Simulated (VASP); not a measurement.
# HfC5 (R-3m) in VASP: notebook

The runs below take HfC5 through single point, relaxation of cell and atoms, with PBE.

Program: VASP 6.6.1. These are calculated values, not measurements. Logs are shortened: lines on timing, memory, paths and dates and some standing lists are left out, and cuts for length are marked.

**1. The cell of the first run**

It takes space group R-3m (No. 166, trigonal). The conventional cell has a = 3.311 Å, b = 3.311 Å, c = 16.898 Å, α = 90.00°, β = 90.00°, γ = 120.00°. Within 3.1 Å of Hf (site symmetry -3m) lie 12 C at 2.31 to 2.97 Å. C (site symmetry 2/m) has 6 C at 1.66 to 1.79 Å within 2.2 Å. Within 2.4 Å of C (site symmetry 3m) lie 3 C at 1.79 Å and 3 Hf at 2.31 Å.

The cell was generated, and may not be a known phase.

**2. Single point, PBE**

INCAR reads:

```
SYSTEM = HfC5
PREC     = Accurate       ! precision mode
ENCUT    = 600            ! plane-wave cutoff, eV
EDIFF    = 1E-6           ! SCF threshold, eV
ISMEAR   = 0              ! smearing method
SIGMA    = 0.2            ! smearing width, eV
LREAL    = .False.        ! projectors in reciprocal space
LASPH    = .True.         ! aspherical terms in the spheres
NELM     = 120            ! most SCF steps
ALGO     = Normal         ! electronic algorithm
ISIF     = 2              ! what is computed and relaxed
LWAVE    = .False.        ! write WAVECAR
LCHARG   = .True.         ! write CHGCAR
GGA      = PE             ! functional
LELF     = .True.         ! ELF
LVHAR    = .True.       
NBANDS   = 24             ! bands
GGA_COMPAT= .False.
```

KPOINTS reads:

```
Automatic mesh
0
Gamma
  5 5 5
  0 0 0
```

POSCAR reads:

```
HfC5
1.0
    1.6553713400      0.9557290887      5.6326408217
   -1.6553713400      0.9557290887      5.6326408217
    0.0000000000     -1.9114581775      5.6326408217
Hf C
1 5
Direct
    0.0000000000      0.0000000000      0.0000000000
    0.0000000000      0.0000000000      0.5000000000
    0.5000000000      0.0000000000      0.0000000000
    0.0000000000      0.5000000000      0.0000000000
    0.7438133990      0.7438133990      0.7438133990
    0.2561866010      0.2561866010      0.2561866010
```

Potentials or basis: VASP PAW PBE potentials, release 64 (Hf_pv, C).

Command:

```sh
$ cat potpaw_PBE.64/Hf_pv/POTCAR potpaw_PBE.64/C/POTCAR > POTCAR
$ mpirun -np 1 vasp_std > vasp.out
```

OUTCAR:

```text
SYSTEM = HfC5
   PREC = Accurate
   ENCUT = 600
   EDIFF = 1E-6
   ISMEAR = 0
   LREAL = .False.
   LASPH = .True.
   NELM = 120
   ISIF = 2
   GGA = PE

 ion  position               nearest neighbor table
   1  0.000  0.000  0.000-   5 2.31   6 2.31   5 2.31   5 2.31   6 2.31   6 2.31
   2  0.000  0.000  0.500-   3 1.66   4 1.66   4 1.66   3 1.66   5 1.79   6 1.79
   3  0.500  0.000  0.000-   2 1.66   2 1.66   4 1.66   4 1.66   5 1.79   6 1.79
   4  0.000  0.500  0.000-   2 1.66   2 1.66   3 1.66   3 1.66   5 1.79   6 1.79
   5  0.744  0.744  0.744-   2 1.79   3 1.79   4 1.79   1 2.31   1 2.31   1 2.31
   6  0.256  0.256  0.256-   2 1.79   3 1.79   4 1.79   1 2.31   1 2.31   1 2.31

  LATTYP: Found a trigonal (rhomboedric) cell.
 ALAT       =     5.9481354213
 COS(alpha) =     0.8450972370

  Lattice vectors:

 A1 = (   1.6553713400,   0.9557290887,   5.6326408217)
 A2 = (  -1.6553713400,   0.9557290887,   5.6326408217)
 A3 = (   0.0000000000,  -1.9114581775,   5.6326408217)

Analysis of symmetry for initial positions (statically):
=====================================================================
 Subroutine PRICEL returns:
 Original cell was already a primitive cell.

 Routine SETGRP: Setting up the symmetry group for a
 trigonal (rhombohedral) supercell.

 Subroutine GETGRP returns: Found 12 space group operations
 (whereof 12 operations were pure point group operations)
 out of a pool of 12 trial point group operations.

The static configuration has the point symmetry D_3d.

Analysis of symmetry for dynamics (positions and initial velocities):
=====================================================================
 Subroutine PRICEL returns:
 Original cell was already a primitive cell.

 Routine SETGRP: Setting up the symmetry group for a
 trigonal (rhombohedral) supercell.

 Subroutine GETGRP returns: Found 12 space group operations
 (whereof 12 operations were pure point group operations)
 out of a pool of 12 trial point group operations.

The dynamic configuration has the point symmetry D_3d.

 Subroutine INISYM returns: Found 12 space group operations
 (whereof 12 operations are pure point group operations),
 and found     1 'primitive' translations

----------------------------------------------------------------------------------------

                                     Primitive cell

  volume of cell :      53.4680

  direct lattice vectors                    reciprocal lattice vectors
     1.655371340  0.955729089  5.632640822     0.302047032  0.174386935  0.059178873
    -1.655371340  0.955729089  5.632640822    -0.302047032  0.174386935  0.059178873
     0.000000000 -1.911458177  5.632640822     0.000000000 -0.348773870  0.059178873

  length of vectors
     5.948135421  5.948135421  5.948135421     0.353758889  0.353758889  0.353758889

  position of ions in fractional coordinates (direct lattice)
     0.000000000  0.000000000  0.000000000
     0.000000000  0.000000000  0.500000000
     0.500000000  0.000000000  0.000000000
     0.000000000  0.500000000  0.000000000
     0.743813399  0.743813399  0.743813399
     0.256186601  0.256186601  0.256186601

  ion indices of the primitive-cell ions
   primitive index   ion index
                 1           1
                 2           2
                 3           3
                 4           4
                 5           5
                 6           6

----------------------------------------------------------------------------------------

 KPOINTS: Automatic mesh

Automatic generation of k-mesh.
 Grid dimensions read from file:
 generate k-points for:    5    5    5

 Generating k-lattice:

  Cartesian coordinates                     Fractional coordinates (reciprocal lattice)
     0.060409406  0.034877387  0.011835775     0.200000000 -0.000000000 -0.000000000
    -0.060409406  0.034877387  0.011835775    -0.000000000  0.200000000 -0.000000000
     0.000000000 -0.069754774  0.011835775     0.000000000  0.000000000  0.200000000

  Length of vectors
     0.070751778  0.070751778  0.070751778

  Shift w.r.t. Gamma in fractional coordinates (k-lattice)
     0.000000000  0.000000000  0.000000000

 Subroutine IBZKPT returns following result:
 ===========================================

 Found     19 irreducible k-points:

 Following reciprocal coordinates:
            Coordinates               Weight
  0.000000  0.000000  0.000000      1.000000
  0.200000 -0.000000  0.000000      6.000000
  0.400000  0.000000  0.000000      6.000000
  0.200000  0.200000  0.000000      6.000000
  0.400000  0.200000  0.000000     12.000000
 -0.400000  0.200000 -0.000000     12.000000
[... 11 lines left out ...]
  0.400000  0.400000  0.400000      2.000000
 -0.400000  0.400000  0.400000      6.000000
   k-points           NKPTS =     19   k-points in BZ     NKDIM =     19   number of bands    NBANDS=     24
   number of dos      NEDOS =    301   number of ions     NIONS =      6
   total plane-waves  NPLWV = 110592
   dimension x,y,z NGX =    48 NGY =   48 NGZ =   48
   dimension x,y,z NGXF=    96 NGYF=   96 NGZF=   96
   ions per type =               1   5
   NGX,Y,Z   is equivalent  to a cutoff of  13.42, 13.42, 13.42 a.u.
   NGXF,Y,Z  is equivalent  to a cutoff of  26.83, 26.83, 26.83 a.u.
 SYSTEM =  HfC5
   PREC   = accura    normal or accurate (medium, high low for compatibility)
   ISTART =      0    job   : 0-new  1-cont  2-samecut
   ICHARG =      2    charge: 1-file 2-atom 10-const
   ISPIN  =      1    spin polarized calculation?
   LNONCOLLINEAR =      F non collinear calculations
   LSORBIT =      F    spin-orbit coupling
   LASPH  =      T    aspherical Exc in radial PAW
   ENCUT  =  600.0 eV  44.10 Ry    6.64 a.u.  11.88 11.88 11.88*2*pi/ulx,y,z
   NELM   =    120;   NELMIN=  2; NELMDL= -5     # of ELM steps
   EDIFF  = 0.1E-05   stopping-criterion for ELM
   LREAL  =      F    real-space projection
   EDIFFG = 0.1E-04   stopping-criterion for IOM
   NSW    =      0    number of steps for IOM
   IBRION =     -1    ionic relax: 0-MD 1-quasi-New 2-CG
   NFREE  =      0    steps in history (QN), initial steepest desc. (CG)
   ISIF   =      2    stress and relaxation
   ISYM   =      2    0-nonsym 1-usesym 2-fastsym
   POTIM  = 0.5000    time-step for ionic-motion
   TEBEG  =    0.0;   TEEND  =   0.0 temperature during run
   PSTRESS=    0.0 pullay stress
   NELECT =      30.0000    total number of electrons
   NUPDOWN=      -1.0000    fix difference up-down
   EMIN   =  10.00;   EMAX   =-10.00  energy-range for DOS
   EFERMI =   0.00;   METHOD = LEGACY
   ISMEAR =     0;   SIGMA  =   0.20  broadening in eV -4-tet -1-fermi 0-gaus
   EFERMI_NEDOS =   21; number of points for ismear=-14 and -15
   IALGO  =     38    algorithm
   IMIX   =      4    mixing-type and parameters
     AMIX     =   0.40;   BMIX     =  1.00
     AMIX_MAG =   1.60;   BMIX_MAG =  1.00
  volume/ion in A,a.u.               =       8.91        60.14
  Fermi-wavevector in a.u.,A,eV,Ry     =   1.350260  2.551621 24.806170  1.823202
  Thomas-Fermi vector in A             =   2.477779
   LORBIT       =      0    0 simple, 1 ext, 2 COOP (PROOUT), +10 PAW based schemes
   GGA     = PE    functional components
   LHFCALC =     F    Hartree Fock is set to
   AEXX    =    0.0000 exact exchange contribution
   IVDW    =     0    specifies the selected vdW correction
   LEPSILON=     F    determine dielectric tensor
   LRPA    =     F    only Hartree local field effects (RPA)
 non-spin polarized calculation
 Gauss-broadening in eV      SIGMA  =   0.20
  energy-cutoff  :      600.00
  volume of cell :       53.47
 maximum number of plane-waves:      1825
   NGX = 23   NGY = 23   NGZ = 23

 number of electron      30.0000000 magnetization

 Free energy of the ion-electron system (eV)
  ---------------------------------------------------
  ext. energy  EPLUGINS =         0.00000000
  ---------------------------------------------------
  free energy    TOTEN  =       -44.87197340 eV

  energy without entropy =      -44.83138173  energy(sigma->0) =      -44.85167756

 E-fermi :   7.3689     XC(G=0): -12.1690

 val. band max:        7.3339348070   @ k =   0.2000  -0.0000   0.0000
 cond. band min:       7.4352890708   @ k =   0.2000   0.2000   0.0000
 fundamental gap:      0.1013542637
 Fermi energy:         7.3688753375

 k-point     1 :       0.0000    0.0000    0.0000
  band No.  band energies     occupation
      1     -23.7041      2.00000
      2     -23.2520      2.00000
      3     -23.2520      2.00000
      4     -13.5858      2.00000
      5      -7.4213      2.00000
      6      -3.6802      2.00000
[... 16 lines left out ...]
     23      14.7032      0.00000
     24      14.8201      0.00000

 k-point     2 :       0.2000   -0.0000    0.0000
  band No.  band energies     occupation
      1     -23.6735      2.00000
      2     -23.4204      2.00000
      3     -23.2896      2.00000
      4     -13.1081      2.00000
      5      -7.8232      2.00000
      6      -4.0780      2.00000
[... 16 lines left out ...]
     23      14.1621      0.00000
     24      15.1797      0.00000

 k-point     3 :       0.4000    0.0000    0.0000
  band No.  band energies     occupation
      1     -23.6825      2.00000
      2     -23.6220      2.00000
      3     -23.3497      2.00000
      4     -11.8779      2.00000
      5      -9.2546      2.00000
      6      -3.8144      2.00000
[... 16 lines left out ...]
     23      14.4885      0.00000
     24      14.6466      0.00000
[... 379 lines left out ...]
 k-point    18 :       0.4000    0.4000    0.4000
  band No.  band energies     occupation
      1     -23.7085      2.00000
      2     -23.2520      2.00000
      3     -23.2520      2.00000
      4     -13.4860      2.00000
      5      -7.7874      2.00000
      6      -4.3580      2.00000
[... 16 lines left out ...]
     23      13.0273      0.00000
     24      14.2322      0.00000

 k-point    19 :      -0.4000    0.4000    0.4000
  band No.  band energies     occupation
      1     -23.6771      2.00000
      2     -23.4203      2.00000
      3     -23.2896      2.00000
      4     -13.0255      2.00000
      5      -7.9349      2.00000
      6      -4.7514      2.00000
[... 16 lines left out ...]
     23      14.9880      0.00000
     24      15.2917      0.00000

------------------------ aborting loop because EDIFF is reached ----------------------------------------

  FORCE on cell =-STRESS in cart. coord.  units (eV):
  Direction    XX          YY          ZZ          XY          YZ          ZX
  --------------------------------------------------------------------------------------
  -------------------------------------------------------------------------------------
  Total       -0.3990553     -0.3990553     -0.3767732      0.0000000      0.0000000      0.0000000
  in kB      -11.9577691    -11.9577691    -11.2900820      0.0000000      0.0000000      0.0000000
  external PRESSURE =     -11.7352068 kB  Pullay stress =       0.0000000 kB

 VOLUME and BASIS-vectors are now :
 -----------------------------------------------------------------------------
  energy-cutoff  :      600.00
  volume of cell :       53.47
      direct lattice vectors                 reciprocal lattice vectors
     1.655371340  0.955729089  5.632640822     0.302047032  0.174386935  0.059178873
    -1.655371340  0.955729089  5.632640822    -0.302047032  0.174386935  0.059178873
     0.000000000 -1.911458177  5.632640822     0.000000000 -0.348773870  0.059178873

 POSITION                                       TOTAL-FORCE (eV/Angst)
 -----------------------------------------------------------------------------------
      0.00000      0.00000      0.00000         0.000000     -0.000000      0.000000
      0.00000     -0.95573      2.81632         0.000000     -0.000000      0.000000
      0.82769      0.47786      2.81632        -0.000000     -0.000000     -0.000000
     -0.82769      0.47786      2.81632        -0.000000     -0.000000     -0.000000
      0.00000     -0.00000     12.56890         0.000000      0.000000     -0.033849
      0.00000     -0.00000      4.32902         0.000000     -0.000000      0.033849
 -----------------------------------------------------------------------------------
    total drift:                                0.000000     -0.000000      0.000000

  FREE ENERGIE OF THE ION-ELECTRON SYSTEM (eV)
  ---------------------------------------------------
  free  energy   TOTEN  =       -44.8719733986 eV

  energy  without entropy=      -44.8313817304  energy(sigma->0) =      -44.85167756
```

Wall time 62 s (1 thread of Intel Xeon 8481C, shared host); peak memory 0.33 GiB.

Results:

| Property | Result |
| --- | --- |
| Free energy | -44.8720 eV |
| Pressure | -1.2 GPa |
| Largest force | 0.034 eV/Å |
| Band gap on the k mesh | zero (bands 15 and 16 overlap by 1.94 eV) |

Forces on the atoms (eV/Å):
```
Hf   0.000  0.000  0.000
C    0.000  0.000  0.000
C    0.000  0.000  0.000
C    0.000  0.000  0.000
C    0.000  0.000 -0.034
C    0.000  0.000  0.034
```

Caveat: the k points lie up to 0.44 Å⁻¹ apart, too coarse for converged energies and pressures of a metal; spin-orbit coupling is left out, which moves the levels of the heavy elements.

**3. Relaxation of cell and atoms, PBE**

This run uses another cell than the first one, of 14.76 Å³/atom.

INCAR reads:

```
SYSTEM = HfC5
  PREC = Accurate
  ENCUT = 600
  EDIFF = 1E-7
  ISMEAR = 0
  SIGMA = 0.2
  LREAL = .FALSE.
  LASPH = .TRUE.
  NELM = 120
  ALGO = Normal
  ISIF = 3
  LWAVE = .FALSE.
  LCHARG = .FALSE.
  GGA = PE
  IBRION = 2
  NSW = 36
  EDIFFG = -0.08
  GGA_COMPAT = .FALSE.
  NELMIN = 4
```

KPOINTS reads:

```
regular mesh
0
G
  4 4 4
  0 0 0
```

POSCAR reads:

```
HfC5
1.0
    2.5134518500      1.4511421000      4.0470824600
   -2.5134518500      1.4511421000      4.0470824600
    0.0000000000     -2.9022842000      4.0470824600
Hf C
1 5
Direct
    0.5000000000      0.5000000000      0.5000000000
    0.5000000000      0.5000000000      0.0000000000
    0.0000000000      0.5000000000      0.5000000000
    0.5000000000      0.0000000000      0.5000000000
    0.0833406100      0.0833406100      0.0833406100
    0.9166593900      0.9166593900      0.9166593900
```

Potentials or basis: VASP PAW PBE potentials, release 64 (Hf_pv, C).

Command:

```sh
$ cat potpaw_PBE.64/Hf_pv/POTCAR potpaw_PBE.64/C/POTCAR > POTCAR
$ mpirun -np 1 vasp_std > vasp.out
```

Wall time 10 min (1 thread of Intel Xeon 8481C, shared host); peak memory 0.26 GiB.

It converged, with:

- Free energy: -42.2927 eV
- Relaxed volume: 9.43 Å³/atom
- Relaxed cell: a = 4.585 Å, b = 4.585 Å, c = 4.585 Å, α = 52.76°, β = 52.76°, γ = 52.76°
- Space group after relaxing (to 0.1 Å): R-3m (No. 166)
- Energy gained by relaxing: 1036.6 meV/atom
- Ionic steps: 16
- Pressure after relaxing: 0.0 GPa
- Largest force after relaxing: 0.073 eV/Å
- Band gap on the k mesh: zero (bands 15 and 16 overlap by 0.24 eV)

Forces in eV/Å, atoms in the order of the input:
```
Hf   0.000  0.000  0.000
C    0.000  0.000  0.000
C    0.000  0.000  0.000
C    0.000  0.000  0.000
C    0.000  0.000 -0.073
C    0.000  0.000  0.073
```

Stress tensor (GPa, compression positive):
```
-0.06  0.00  0.00
 0.00 -0.06  0.00
 0.00  0.00  0.06
```

Step by step:
```
step  energy change (eV)  largest force (eV/Å)  pressure (GPa)  volume (Å³)
   1              0.0000                4.0715          -30.99        88.57
   2             -3.9651                1.3741           30.92        56.69
   3             -4.6209                3.4964            0.44        63.14
   4             -4.6297                3.1533            3.24        62.35
   5             -4.1738               16.4709           28.52        59.07
   6             -5.2047                2.6622           11.54        60.73
   7             -5.8770                2.5366            0.91        61.49
   8             -5.9358                2.7704           -6.75        61.97
   9             -5.9825                2.7035           -4.10        61.82
  10             -6.1010                0.8382           -8.39        60.91
  11             -6.1042                0.4270           -7.86        61.05
  12             -6.1686                0.2504           -3.64        59.17
  13             -6.1855                0.1077           -0.03        57.76
  14             -6.2003                0.0856           -0.12        57.44
  15             -6.2194                0.0801            0.05        56.49
  16             -6.2196                0.0732           -0.02        56.60
```

Final structure:
```yaml
crystal:
  lattice:
    - [2.03750, 1.17635, 3.93579]
    - [-2.03750, 1.17635, 3.93579]
    - [0.00000, -2.35271, 3.93579]
  atoms:
    - { symbol: Hf, position: [0.50000, 0.50000, 0.50000] }
    - { symbol: C, position: [0.50000, 0.50000, 0.00000] }
    - { symbol: C, position: [0.00000, 0.50000, 0.50000] }
    - { symbol: C, position: [0.50000, 0.00000, 0.50000] }
    - { symbol: C, position: [0.06112, 0.06112, 0.06112] }
    - { symbol: C, position: [0.93888, 0.93888, 0.93888] }
```

Levels at points of the mesh, in eV from the Fermi level:
| k point | band 12 | band 13 | band 14 | band 15 | band 16 | band 17 | band 18 | band 19 |
| --- | --- | --- | --- | --- | --- | --- | --- | --- |
| (0.00, 0.00, 0.00) | -5.20 | -1.36 | -1.36 | -1.33 | 0.71 | 0.71 | 4.39 | 4.39 |
| (0.50, 0.00, 0.00) | -2.18 | -2.03 | -1.57 | -1.42 | 0.22 | 2.25 | 2.82 | 4.01 |
| (0.50, 0.50, 0.00) | -1.78 | -1.46 | -1.00 | 0.03 | 0.20 | 1.36 | 1.82 | 2.69 |
| (0.50, 0.50, 0.50) | -2.24 | -2.24 | -2.05 | -1.56 | 1.72 | 1.72 | 2.93 | 2.93 |

Caveat: the k points lie up to 0.46 Å⁻¹ apart in the final cell; the volume moved by over 15 % at a fixed basis, so the end points are rough; spin-orbit coupling is left out, which moves the levels of the heavy elements; the relaxation stopped at a loose force limit of 0.08 eV/Å, so its end isn't a converged minimum.

The gap in the log of VASP goes by the Fermi energy; the results here count the filled bands.